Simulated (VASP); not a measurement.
Set up this calculation in VASP 6.6.1, as the native input.

```
Task                   : relaxation of cell and atoms
Functional             : PBE
Potentials or basis    : VASP PAW PBE potentials, release 64 (V_sv, O)
Cutoff                 : 600 eV
k mesh                 : 6 × 6 × 10
Occupations            : gaussian, width 0.02 eV
Spin                   : collinear spin, ferromagnetic start
Starting moments       : [-0.95, -0.95, 0.0, 0.0, 0.0, 0.0] μB
Hubbard terms          : V d U = 3.25 eV
Target pressure        : -1 GPa
Dipole correction      : no
Further INCAR settings : ALGO = Normal; EDIFF = 1e-07; IBRION = 2; EDIFFG = -0.008; NSW = 70; ISIF = 3
```

The structure of VO2 lies in POSCAR:

```
VO2
1.0
    4.4965024383      0.0000000000      0.0000000000
    0.0000000000      4.4965024383      0.0000000000
    0.0000000000      0.0000000000      3.0357243508
V O
2 4
Direct
    0.0000000000      0.0000000000      0.0000000000
    0.5000000000      0.5000000000      0.5000000000
    0.2989533478      0.2989533478      0.0000000000
    0.7010466522      0.7010466522      0.0000000000
    0.7989533478      0.2010466522      0.5000000000
    0.2010466522      0.7989533478      0.5000000000
```

One way to write it, as run:

INCAR

```
SYSTEM = VO2
ALGO = Normal
EDIFF = 1E-7
EDIFFG = -0.008
ENCUT = 600
GGA = PE
GGA_COMPAT = .False.
IBRION = 2
ISIF = 3
ISMEAR = 0
ISPIN = 2
KPAR = 4
LASPH = .True.
LCHARG = .False.
LDAU = .True.
LDAUJ = 0 0
LDAUL = 2 -1
LDAUPRINT = 1
LDAUTYPE = 2
LDAUU = 3.25 0
LMAXMIX = 4
LORBIT = 11
LREAL = .False.
LWAVE = .False.
MAGMOM = -0.95 -0.95 0 0 0 0
NELM = 200
NELMIN = 4
NSW = 70
PREC = Accurate
PSTRESS = -10.0
SIGMA = 0.02
```

KPOINTS

```
k-points
0
Gamma
  6 6 10
  0 0 0
```

Potentials or basis: VASP PAW PBE potentials, release 64 (V_sv, O).

Command:

```bash
$ cat potpaw_PBE.64/V_sv/POTCAR potpaw_PBE.64/O/POTCAR > POTCAR
$ mpirun -np 4 vasp_std > vasp.out
```

Results of the run:

```json
{
 "Relaxed volume": "10.32 Å³/atom",
 "Relaxed cell": "a = 4.514 Å, b = 4.514 Å, c = 3.039 Å, α = 90.00°, β = 90.00°, γ = 90.00°",
 "Space group after relaxing (to 0.1 Å)": "P4_2/mnm (No. 136)",
 "Energy change on relaxing (the run minimises the enthalpy)": "-0.1 meV/atom",
 "Ionic steps": "5",
 "Pressure after relaxing": "-1.0 GPa",
 "Band gap on the k mesh": "0.94 eV (least direct gap 1.18 eV)",
 "Net moment": "-2.00 μB per cell",
 "Site moments": "V -1.08; O +0.05 μB",
 "Valence electrons inside the program's atomic spheres": "V 11.31; O 5.05"
}
```

Caveat: the cell is relaxed towards a set pressure, so the run minimises the enthalpy, not the energy.

It took 3.5 min on 4 MPI ranks on Oxide Virtual Turin-like Processor (shared host), peak memory 0.32 GiB a rank.
